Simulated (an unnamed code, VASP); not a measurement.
## Two plane-wave programs on MoP

File INCAR:

```
SYSTEM = MoP
ALGO = Normal
DIPOL = 0.5 0.5 0.500
EDIFF = 1E-6
ENCUT = 400
GGA = PE
GGA_COMPAT = .False.
IDIPOL = 3
ISIF = 2
ISMEAR = 1
LASPH = .True.
LCHARG = .False.
LDIPOL = .True.
LREAL = .False.
LWAVE = .False.
NBANDS = 58
NELM = 120
NELMDL = -8
PREC = Accurate
SIGMA = 0.1
```

File KPOINTS:

```
k-points
0
Gamma
  12 8 1
  0 0 0
```

File POSCAR:

```
MoP
1.0
    3.1922958586      0.0000000000      0.0000000000
    0.0000000000      5.6164302697      0.0000000000
    0.0000000000      0.0000000000     28.7704070389
Mo P
5 5
Direct
    0.0000000000     -0.0254632893      0.3960427092
    0.0000000000      0.5129692528      0.4445914540
    0.0000000000      0.0129182695      0.5000000051
    0.0000000000      0.5129691715      0.5554085461
    0.0000000000     -0.0254634333      0.6039573108
    0.5000000000      0.6540923780      0.3823373088
    0.5000000000      0.1789311193      0.4430533178
    0.5000000000      0.6793582991      0.5000000051
    0.5000000000      0.1789310010      0.5569467032
    0.5000000000      0.6540922313      0.6176626912
```

Input for the unnamed code:

```yaml
crystal:
  lattice:
    - [3.1922958586, 0.0, 0.0]
    - [0.0, 5.6164302697, 0.0]
    - [0.0, 0.0, 28.7704070389]
  atoms:
    - { symbol: Mo, position: [0.0, -0.0254632893, 0.3960427092] }
    - { symbol: P, position: [0.5, 0.654092378, 0.3823373088] }
    - { symbol: Mo, position: [0.0, 0.5129692528, 0.444591454] }
    - { symbol: P, position: [0.5, 0.1789311193, 0.4430533178] }
    - { symbol: Mo, position: [0.0, 0.0129182695, 0.5000000051] }
    - { symbol: P, position: [0.5, 0.6793582991, 0.5000000051] }
    - { symbol: Mo, position: [0.0, 0.5129691715, 0.5554085461] }
    - { symbol: P, position: [0.5, 0.178931001, 0.5569467032] }
    - { symbol: Mo, position: [0.0, -0.0254634333, 0.6039573108] }
    - { symbol: P, position: [0.5, 0.6540922313, 0.6176626912] }
basis:
  ecutwfc: 420
kpoints:
  mp_grid: { grid: [12, 8, 1] }
hamiltonian:
  xc: pbe
  pseudopotentials: { kind: paw, paw: { folder: soft_1 } }
scf:
  occupations: { method: methfessel_paxton, width: 0.1 }
  n_extra_bands: 9
  max_iter: 160
output:
  forces: true
  eigenvalues: true
  write_density: true
  write_potential: true
  elf: true
  volumetric_format: npy
efield:
  axis: 3
  dipole_correction: true
```

Alike in both runs: task single point; functional PBE; k mesh 12 × 8 × 1; occupations methfessel-paxton of order 1, width 0.1 eV; no spin polarisation.

|  | VASP | unnamed code |
| --- | --- | --- |
| version | VASP 6.6.1 | unnamed code |
| potentials or method | VASP PAW PBE potentials, release 64 (Mo_sv, P), cutoff 400 eV | scalar-relativistic, plane waves, PAW |
| valence electrons in the cell | 95 | 95 |

The unnamed code gave:

* gap on the k mesh at the Fermi level (eV): none
* rms of the force components (eV/Å): 0.003

Task: Estimate VASP's values.

Result: gap on the k mesh at the Fermi level (eV): none; rms of the force components (eV/Å): 0.005.

A gap of «none» marks a metal or a gap that the smearing closes. The unnamed code's warnings: xc potential rough in thin density.

Run times:

|  | unnamed code | VASP |
| --- | --- | --- |
| wall time | 12 s | not given |
| run on | 4 threads | 1 core |
| processor | AMD EPYC 9R45 (Zen 5) | Intel Xeon 6975P-C |
| launch command | `dft run input.yaml --threads 4 --pin off --max-ram 10240MiB --backend cpu --events-out ev --progress --plain --runs-dir out` | `mpirun -np 1 vasp_std > vasp.out` |

Each time is that of a single run on a shared host, so it is rough. A time includes anything else that the run computed. The unnamed code was a development build. These times show the scale of the cost.
